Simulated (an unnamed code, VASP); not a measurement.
Pd: VASP beside the unnamed code

```
Pd
1.0
     2.73619    0.00000    0.00000
    -1.36809    2.36961    0.00000
     0.00000    0.00000    8.98621
Pd
4
Direct
  0.00000 0.00000 0.00000
  0.00000 0.00000 0.50000
  0.33333 0.66667 0.25000
  0.66667 0.33333 0.75000
```

Alike in both runs: functional PBEsol; k mesh 12 × 12 × 2; occupations gaussian, width 0.1 eV; no spin polarisation.

The unnamed code relaxed the structure, and its values are those at the end. VASP's run is a single point on that final structure, the one shown.

|  | VASP | unnamed code |
| --- | --- | --- |
| version | VASP 6.6.1 | unnamed code |
| potentials or method | VASP PAW PBE potentials, release 64 (Pd) | scalar-relativistic, plane waves, PAW |
| plane-wave cutoff (eV) | 520 | 420 |
| valence electrons in the cell | 40 | 72 |

The unnamed code gave:

| Property | Result |
| --- | --- |
| gap on the k mesh at the Fermi level (eV) | none |
| pressure (GPa) | 0.2 |

Question: Which values does VASP return?

Answer: gap on the k mesh at the Fermi level (eV): none; pressure (GPa): -0.2.

VASP's potentials were made for PBE, not for PBEsol. A gap of «none» marks a metal or a gap that the smearing closes. The functional is the same, so the differences come from potentials, cutoffs and numerics. VASP's potentials hold 40 valence electrons a cell and the unnamed code's 72, so a difference there can come from the potentials and not from the codes.

Cost of the runs:

|  | VASP | unnamed code |
| --- | --- | --- |
| wall time | not given | 20 s |
| run on | 1 core | 1 thread |
| processor | Intel Xeon 6975P-C (Granite Rapids) | Arm Neoverse V2 |
| launch command | `mpirun -np 1 vasp_std > vasp.out` | `dft run input.yaml --threads 1 --pin off --max-ram 2560MiB --backend cpu --events-out ev --progress --plain --runs-dir out` |

Each time is that of a single run on a shared host, so it is rough. The unnamed code's time covers its whole relaxation, of 5 steps. The unnamed code was a development build.
